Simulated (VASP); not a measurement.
# CoSi2 (Fm-3m) in VASP: further runs, part 2 of 2

VASP 6.6.1.

**5. Single point, r2SCAN, collinear spin, ferromagnetic start**

This run uses another cell than the first one, of 12.52 Å³/atom.

POSCAR

```
CoSi2
1.0
    0.0000000000      2.6578327897      2.6578327897
    2.6578327897      0.0000000000      2.6578327897
    2.6578327897      2.6578327897      0.0000000000
Co Si
1 2
Direct
    0.0000000000      0.0000000000      0.0000000000
    0.2500000000      0.2500000000      0.2500000000
    0.7500000000      0.7500000000      0.7500000000
```

INCAR.step1

```
ALGO = Normal
EDIFF = 1E-4
ENCUT = 520
GGA = PE
ISMEAR = -1
ISPIN = 2
LASPH = True
LCHARG = False
LMAXMIX = 4
LREAL = False
LWAVE = True
MAGMOM = 1.8 0 0
NBANDS = 20
NELM = 150
PREC = Accurate
SIGMA = 0.1
```

INCAR.step2

```
ALGO = Normal
EDIFF = 1E-6
ENCUT = 520
ISIF = 2
ISMEAR = -1
ISPIN = 2
ISTART = 1
LASPH = True
LCHARG = False
LMAXMIX = 4
LMIXTAU = True
LORBIT = 11
LREAL = False
LWAVE = False
MAGMOM = 1.8 0 0
METAGGA = R2SCAN
NBANDS = 20
NELM = 150
PREC = Accurate
SIGMA = 0.1
```

KPOINTS

```
k-points
0
Gamma
  10 10 10
```

Potentials or basis: VASP PAW PBE potentials, release 64 (Co, Si).

On the command line:

```sh
cat potpaw_PBE.64/Co/POTCAR potpaw_PBE.64/Si/POTCAR > POTCAR
cp INCAR.step1 INCAR
mpirun -np 1 vasp_std > vasp.out
cp INCAR.step2 INCAR
mpirun -np 1 vasp_std > vasp.out
```

OUTCAR:

```text
EDIFF = 1E-6
   ENCUT = 520
   ISIF = 2
   ISMEAR = -1
   ISPIN = 2
   ISTART = 1
   LASPH = True
   LORBIT = 11
   LREAL = False
   METAGGA = R2SCAN
   NELM = 150
   PREC = Accurate

 ion  position               nearest neighbor table
   1  0.000  0.000  0.000-   3 2.30   3 2.30   3 2.30   2 2.30   2 2.30   2 2.30   3 2.30   2 2.30

   2  0.250  0.250  0.250-   1 2.30   1 2.30   1 2.30   1 2.30   3 2.66   3 2.66   3 2.66   3 2.66
                             3 2.66   3 2.66
   3  0.750  0.750  0.750-   1 2.30   1 2.30   1 2.30   1 2.30   2 2.66   2 2.66   2 2.66   2 2.66
                             2 2.66   2 2.66

  LATTYP: Found a face centered cubic cell.
 ALAT       =     5.3156655794

  Lattice vectors:

 A1 = (   0.0000000000,   2.6578327897,   2.6578327897)
 A2 = (   2.6578327897,   0.0000000000,   2.6578327897)
 A3 = (   2.6578327897,   2.6578327897,   0.0000000000)

Analysis of symmetry for initial positions (statically):
[... 1304 lines left out ...]
     19      25.4779      0.00000
     20      26.0704      0.00000

 [... further k-points ...]

------------------------ aborting loop because EDIFF is reached ----------------------------------------

  FORCE on cell =-STRESS in cart. coord.  units (eV):
  Direction    XX          YY          ZZ          XY          YZ          ZX
  --------------------------------------------------------------------------------------
  -------------------------------------------------------------------------------------
  Total       -0.0357182     -0.0357182     -0.0357182     -0.0000000     -0.0000000     -0.0000000
  in kB       -1.5240057     -1.5240057     -1.5240057     -0.0000000     -0.0000000     -0.0000000
  external PRESSURE =      -1.5240057 kB  Pullay stress =       0.0000000 kB

 VOLUME and BASIS-vectors are now :
 -----------------------------------------------------------------------------
  energy-cutoff  :      520.00
  volume of cell :       37.55
      direct lattice vectors                 reciprocal lattice vectors
     0.000000000  2.657832790  2.657832790    -0.188123196  0.188123196  0.188123196
     2.657832790  0.000000000  2.657832790     0.188123196 -0.188123196  0.188123196
     2.657832790  2.657832790  0.000000000     0.188123196  0.188123196 -0.188123196

 POSITION                                       TOTAL-FORCE (eV/Angst)
 -----------------------------------------------------------------------------------
      0.00000      0.00000      0.00000        -0.000000     -0.000000     -0.000000
      1.32892      1.32892      1.32892        -0.000000     -0.000000      0.000000
      3.98675      3.98675      3.98675         0.000000      0.000000     -0.000000
 -----------------------------------------------------------------------------------
    total drift:                               -0.000000     -0.000000      0.000000

  FREE ENERGIE OF THE ION-ELECTRON SYSTEM (eV)
  ---------------------------------------------------
  free  energy   TOTEN  =       -32.0250903563 eV

  energy  without entropy=      -31.9940331407  energy(sigma->0) =      -32.00956175

 total charge

# of ion       s       p       d       tot
------------------------------------------
    1        0.573   0.788   7.619   8.981
    2        0.707   0.903   0.000   1.610
    3        0.707   0.903   0.000   1.610
--------------------------------------------------
tot          1.988   2.595   7.619  12.202

 magnetization (x)

# of ion       s       p       d       tot
------------------------------------------
    1        0.000   0.000   0.000   0.000
    2       -0.000  -0.000   0.000  -0.000
    3       -0.000  -0.000   0.000  -0.000
--------------------------------------------------
tot          0.000  -0.000   0.000   0.000
```

It took 4.1 min on 1 thread of Intel Xeon Platinum 8375C at 2.90GHz (Ice Lake), shared host; peak memory 0.21 GiB.

What came out:

```
Free energy                                           : -32.0251 eV
Pressure                                              : -0.2 GPa
Net moment                                            : 0.00 μB per cell
Valence electrons inside the program's atomic spheres : Co 8.98; Si 1.61
```

Levels at points of the mesh, in eV from the Fermi level:
Spin up:
| k point | band 7 | band 8 | band 9 | band 10 | band 11 | band 12 |
| --- | --- | --- | --- | --- | --- | --- |
| (0.00, 0.00, 0.00) | 1.49 | 3.60 | 3.60 | 3.60 | 3.71 | 3.71 |
| (0.50, 0.00, 0.00) | -1.75 | -0.56 | -0.56 | 3.24 | 3.68 | 3.68 |
| (0.50, 0.50, 0.00) | -2.04 | -2.04 | -1.47 | 1.89 | 3.18 | 9.00 |
Spin down:
| k point | band 5 | band 6 | band 7 | band 8 | band 9 | band 10 | band 11 | band 12 | band 13 | band 14 |
| --- | --- | --- | --- | --- | --- | --- | --- | --- | --- | --- |
| (0.00, 0.00, 0.00) | -2.10 | -2.10 | 1.49 | 3.60 | 3.60 | 3.60 | 3.71 | 3.71 | 3.71 | 6.25 |
| (0.50, 0.00, 0.00) | -2.27 | -1.75 | -1.75 | -0.56 | -0.56 | 3.24 | 3.68 | 3.68 | 4.98 | 11.07 |
| (0.50, 0.50, 0.00) | -3.97 | -2.08 | -2.04 | -2.04 | -1.47 | 1.89 | 3.18 | 9.00 | 10.54 | 10.54 |

Caveat: the moments typed at the start vanished in this run; the PAW data sets were made with another functional, which shifts forces and pressure a little.

**6. Relaxation of cell and atoms, PBE+D4, collinear spin, ferromagnetic start**

This run uses another cell than the first one, of 12.80 Å³/atom.

INCAR

```
PREC = Accurate
ENCUT = 600
EDIFF = 1E-6
ISMEAR = -1
SIGMA = 0.1
LREAL = False
LASPH = True
NELM = 150
ALGO = Normal
ISIF = 3
LWAVE = False
LCHARG = False
ISPIN = 2
MAGMOM = 1.8 0 0
LORBIT = 11
LMAXMIX = 4
GGA = PE
IVDW = 13
IBRION = 2
NSW = 100
EDIFFG = -0.005
```

KPOINTS

```
Automatic mesh
0
Gamma
  10 10 10
```

POSCAR

```
CoSi2
1.0
    0.0000000000      2.6780000000      2.6780000000
    2.6780000000      0.0000000000      2.6780000000
    2.6780000000      2.6780000000      0.0000000000
Co Si
1 2
Direct
    0.0000000000      0.0000000000      0.0000000000
    0.2500000000      0.2500000000      0.2500000000
    0.7500000000      0.7500000000      0.7500000000
```

Potentials or basis: VASP PAW PBE potentials, release 64 (Co, Si).

On the command line:

```sh
cat potpaw_PBE.64/Co/POTCAR potpaw_PBE.64/Si/POTCAR > POTCAR
mpirun -np 1 vasp_std > vasp.out
```

OUTCAR:

```text
PREC = Accurate
   ENCUT = 600
   EDIFF = 1E-6
   ISMEAR = -1
   LREAL = False
   LASPH = True
   NELM = 150
   ISIF = 3
   ISPIN = 2
   LORBIT = 11
   GGA = PE
   IVDW = 13
   IBRION = 2
   NSW = 100
   EDIFFG = -0.005

 ion  position               nearest neighbor table
   1  0.000  0.000  0.000-   3 2.32   2 2.32   3 2.32   2 2.32   3 2.32   3 2.32   2 2.32   2 2.32

   2  0.250  0.250  0.250-   1 2.32   1 2.32   1 2.32   1 2.32   3 2.68   3 2.68   3 2.68   3 2.68
                             3 2.68   3 2.68
   3  0.750  0.750  0.750-   1 2.32   1 2.32   1 2.32   1 2.32   2 2.68   2 2.68   2 2.68   2 2.68
                             2 2.68   2 2.68

  LATTYP: Found a face centered cubic cell.
 ALAT       =     5.3560000000

  Lattice vectors:

 A1 = (   0.0000000000,   2.6780000000,   2.6780000000)
 A2 = (   2.6780000000,   0.0000000000,   2.6780000000)
 A3 = (   2.6780000000,   2.6780000000,   0.0000000000)

Analysis of symmetry for initial positions (statically):
[... 759 lines left out ...]
      8       9.1820      1.00000
      9       9.5585      0.99990
     10      12.2688      0.00000
     11      13.8156      0.00000
     12      17.4413      0.00000
     13      18.3629      0.00000

 [... further k-points ...]

 spin component 2

 k-point     1 :       0.0000    0.0000    0.0000
  band No.  band energies     occupation
      1      -2.8683      1.00000
      2       6.2683      1.00000
      3       6.2683      1.00000
      4       6.2683      1.00000
      5       8.4702      1.00000
      6       8.4702      1.00000
      7      11.5125      0.00003
      8      13.9310      0.00000
      9      13.9310      0.00000
     10      13.9310      0.00000
     11      13.9932      0.00000
     12      13.9932      0.00000
     13      13.9932      0.00000
[... 402 lines left out ...]
  FREE ENERGIE OF THE ION-ELECTRON SYSTEM (eV)
  ---------------------------------------------------
  free  energy   TOTEN  =       -20.7079748079 eV

  energy  without entropy=      -20.6742106505  energy(sigma->0) =      -20.69109273

 reached required accuracy - stopping structural energy minimisation

 total charge

# of ion       s       p       d       tot
------------------------------------------
    1        0.555   0.754   7.624   8.933
    2        0.716   0.892   0.000   1.609
    3        0.716   0.892   0.000   1.609
--------------------------------------------------
tot          1.988   2.539   7.624  12.150

 magnetization (x)

# of ion       s       p       d       tot
------------------------------------------
    1       -0.000  -0.000   0.000   0.000
    2       -0.000  -0.000   0.000  -0.000
    3       -0.000  -0.000   0.000  -0.000
--------------------------------------------------
tot         -0.000  -0.000   0.000   0.000
```

OSZICAR:

```text
N       E                     dE             d eps       ncg     rms          rms(c)
DAV:   1     0.740329206350E+02    0.74033E+02   -0.78382E+03  2452   0.141E+03
[... 41 lines left out ...]
   4 F= -.20707971E+02 E0= -.20691107E+02  d E =-.176694E-01  mag=     0.0000
       N       E                     dE             d eps       ncg     rms          rms(c)
DAV:   1    -0.192926445686E+02   -0.11330E-02   -0.12349E-03  2764   0.696E-01    0.101E-01
DAV:   2    -0.192929922163E+02   -0.34765E-03   -0.30699E-03  3112   0.123E+00    0.177E-01
DAV:   3    -0.192925300936E+02    0.46212E-03   -0.15567E-03  3051   0.890E-01    0.179E-02
DAV:   4    -0.192925271298E+02    0.29638E-05   -0.29828E-05  2574   0.457E-02    0.632E-03
DAV:   5    -0.192925267680E+02    0.36177E-06   -0.11136E-06  1400   0.226E-02
   5 F= -.20707975E+02 E0= -.20691093E+02  d E =-.345926E-05  mag=     0.0000
```

CONTCAR:

```text
CoSi2
   1.00000000000000
    -0.0000000000000000    2.6531552983084952    2.6531552983084952
     2.6531552983084952    0.0000000000000000    2.6531552983084952
     2.6531552983084952    2.6531552983084952   -0.0000000000000000
  Co              Si
     1     2
Direct
     1.0000000000000000    0.0000000000000000    1.0000000000000000
     0.2500000000000000    0.2500000000000000    0.2500000000000000
     0.7500000000000000    0.7500000000000000    0.7500000000000000

  0.00000000E+00  0.00000000E+00  0.00000000E+00
  0.00000000E+00  0.00000000E+00  0.00000000E+00
  0.00000000E+00  0.00000000E+00  0.00000000E+00
```

It took 3.9 min on 1 thread of Intel Xeon Platinum 8375C at 2.90GHz (Ice Lake), shared host; peak memory 0.22 GiB.

Results:

- Free energy: -20.7080 eV
- Relaxed volume: 12.45 Å³/atom
- Relaxed cell: a = 3.752 Å, b = 3.752 Å, c = 3.752 Å, α = 60.00°, β = 60.00°, γ = 60.00°
- Space group after relaxing (to 0.1 Å): Fm-3m (No. 225)
- Energy gained by relaxing: 5.9 meV/atom
- Ionic steps: 5
- Pressure after relaxing: 0.0 GPa
- Net moment: 0.00 μB per cell
- Valence electrons inside the program's atomic spheres: Co 8.93; Si 1.61
- Dispersion energy per atom: -0.472 eV

The path:
| step | energy change (eV) | largest force (eV/Å) | pressure (GPa) | volume (Å³) |
| --- | --- | --- | --- | --- |
| 1 | 0.0000 | 0.0000 | -5.15 | 38.41 |
| 2 | 0.0061 | 0.0000 | 6.64 | 36.17 |
| 3 | -0.0177 | 0.0000 | -0.15 | 37.35 |
| 4 | -0.0177 | 0.0000 | 0.08 | 37.32 |
| 5 | -0.0177 | 0.0000 | -0.01 | 37.35 |

Final structure:
```cif
data_structure
_symmetry_space_group_name_H-M 'P 1'
_symmetry_Int_Tables_number 1
_cell_length_a 3.7521
_cell_length_b 3.7521
_cell_length_c 3.7521
_cell_angle_alpha 60.000
_cell_angle_beta 60.000
_cell_angle_gamma 60.000
_cell_volume 37.35
loop_
_atom_site_label
_atom_site_type_symbol
_atom_site_fract_x
_atom_site_fract_y
_atom_site_fract_z
_atom_site_occupancy
Co1 Co 0.00000 0.00000 0.00000 1
Si1 Si 0.25000 0.25000 0.25000 1
Si2 Si 0.75000 0.75000 0.75000 1
```

Levels at points of the mesh, in eV from the Fermi level:
Spin up:
```tsv
k point	band 7	band 8	band 9	band 10	band 11	band 12
(0.00, 0.00, 0.00)	1.03	3.45	3.45	3.45	3.51	3.51
(0.50, 0.00, 0.00)	-1.72	-0.50	-0.50	2.78	3.48	3.48
(0.50, 0.50, 0.00)	-2.04	-2.00	-1.41	1.68	2.93	8.58
```
Spin down:
| k point | band 5 | band 6 | band 7 | band 8 | band 9 | band 10 | band 11 | band 12 | band 13 |
| --- | --- | --- | --- | --- | --- | --- | --- | --- | --- |
| (0.00, 0.00, 0.00) | -2.01 | -2.01 | 1.03 | 3.45 | 3.45 | 3.45 | 3.51 | 3.51 | 3.51 |
| (0.50, 0.00, 0.00) | -2.25 | -1.72 | -1.72 | -0.50 | -0.50 | 2.78 | 3.48 | 3.48 | 4.58 |
| (0.50, 0.50, 0.00) | -3.75 | -2.04 | -2.04 | -2.00 | -1.41 | 1.68 | 2.93 | 8.58 | 9.86 |

Caveat: the moments typed at the start vanished in this run.

**7. Relaxation of cell and atoms, LDA, collinear spin, ferromagnetic start**

This run uses another cell than the first one, of 12.80 Å³/atom.

INCAR

```
ALGO = Normal
EDIFF = 1E-7
EDIFFG = -0.005
ENCUT = 600
GGA = CA
IBRION = 2
ISIF = 3
ISMEAR = -1
ISPIN = 2
LASPH = T
LCHARG = F
LMAXMIX = 4
LORBIT = 11
LREAL = F
LWAVE = F
MAGMOM = 1.8 0 0
NELM = 150
NSW = 100
PREC = Accurate
SIGMA = 0.1
```

KPOINTS

```
k-points
0
Gamma
  10 10 10
```

POSCAR is that of step 6.

Potentials or basis: VASP PAW LDA potentials, release 64 (Co, Si).

On the command line:

```sh
cat potpaw_LDA.64/Co/POTCAR potpaw_LDA.64/Si/POTCAR > POTCAR
mpirun -np 1 vasp_std > vasp.out
```

Wall time 3.4 min (1 thread of Intel Xeon Platinum 8375C at 2.90GHz (Ice Lake), shared host); peak memory 0.19 GiB.

Results (log left out):

```yaml
Free_energy: -21.9459 eV
Relaxed_volume: 12.24 Å³/atom
Relaxed_cell: a = 3.731 Å, b = 3.731 Å, c = 3.731 Å, α = 60.00°, β = 60.00°, γ = 60.00°
Space_group_after_relaxing_to_0.1_Å: Fm-3m (No. 225)
Energy_gained_by_relaxing: 15.0 meV/atom
Ionic_steps: 6
Pressure_after_relaxing: 0.0 GPa
Net_moment: 0.00 μB per cell
Valence_electrons_inside_the_program's_atomic_spheres: Co 9.01; Si 1.63
```

The path:
```tsv
step	energy change (eV)	largest force (eV/Å)	pressure (GPa)	volume (Å³)
1	0.0000	0.0000	-8.22	38.41
2	0.0204	0.0000	11.85	34.88
3	-0.0450	0.0000	-0.10	36.75
4	-0.0450	0.0000	0.08	36.71
5	-0.0450	0.0000	-0.08	36.74
6	-0.0450	0.0000	0.00	36.73
```

Final structure:
```
Co Si
1.0
     0.00000    2.63832    2.63832
     2.63832    0.00000    2.63832
     2.63832    2.63832    0.00000
Co Si
1 2
Direct
  0.00000 0.00000 0.00000
  0.25000 0.25000 0.25000
  0.75000 0.75000 0.75000
```

Levels at points of the mesh, in eV from the Fermi level:
Spin up:
```
           k point  band 5  band 6  band 7  band 8  band 9  band 10  band 11  band 12  band 13
(0.00, 0.00, 0.00)   -2.08   -2.08    1.11    3.47    3.47     3.47     3.58     3.58     3.58
(0.50, 0.00, 0.00)   -2.34   -1.79   -1.79   -0.48   -0.48     2.77     3.55     3.55     4.67
(0.50, 0.50, 0.00)   -3.76   -2.15   -2.15   -2.07   -1.46     1.71     2.92     8.65     9.93
```
Spin down:
```
           k point  band 6  band 7  band 8  band 9  band 10  band 11  band 12  band 13
(0.00, 0.00, 0.00)   -2.08    1.11    3.47    3.47     3.47     3.58     3.58     3.58
(0.50, 0.00, 0.00)   -1.79   -1.79   -0.48   -0.48     2.77     3.55     3.55     4.67
(0.50, 0.50, 0.00)   -2.15   -2.15   -2.07   -1.46     1.71     2.92     8.65     9.93
```

Caveat: the moments typed at the start vanished in this run.
